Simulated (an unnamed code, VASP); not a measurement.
Mg3CdS4: VASP beside the unnamed code

```
Mg Cd S
1.0
     5.30568   -0.00002    0.00079
    -0.00001    5.30633   -0.00014
    -2.65206   -2.65329    5.31510
Mg Cd S
3 1 4
Direct
  0.00002 0.99996 0.99996
  0.24998 0.74999 0.49999
  0.75000 0.24999 0.50001
  0.49987 0.49994 0.99996
  0.75804 0.75797 0.51591
  0.24212 0.24209 0.48413
  0.99990 0.50006 0.00002
  0.50007 0.00000 0.00003
```

Change from the starting cell: cell x1, atoms moved at random (sigma 0.15 Å) and cell strained at random (1.5 %), then relaxed without symmetry.

Alike in both runs: functional PBE; k mesh 4 × 4 × 4; occupations gaussian, width 0.1 eV; no spin polarisation.

The unnamed code relaxed the structure, and its values are those at the end. VASP's run is a single point on that final structure, the one shown.

```csv
,VASP,unnamed code
version,VASP 6.6.1,unnamed code
potentials or method,"VASP PAW PBE potentials, release 64 (Mg, Cd, S), cutoff 520 eV","scalar-relativistic, plane waves, PAW"
valence electrons in the cell,42,74
```

```tsv
	VASP	unnamed code	unnamed code less VASP
gap on the k mesh at the Fermi level (eV)	0.94	0.95	+0.009
least direct gap on the mesh (eV)	1.87	1.88	+0.016
pressure (GPa)	-0.1	0.0	+0.08
rms of the force components (eV/Å)	0.006	0.002	-0.0034
```

VASP's potentials hold 42 valence electrons a cell and the unnamed code's 74, so a difference there can come from the potentials and not from the codes.

Cost of the runs:

- unnamed code: 56 s of wall time on 1 thread of an Intel Xeon 6975P-C (Granite Rapids), started by `dft run input.yaml --threads 1 --pin off --max-ram 2560MiB --backend cpu --events-out ev --progress --plain --runs-dir out`.

Each time is that of a single run on a host shared with other jobs, which can slow it. The unnamed code's time covers its whole relaxation, of 6 steps. The unnamed code was a development build. These times show the scale of the cost.
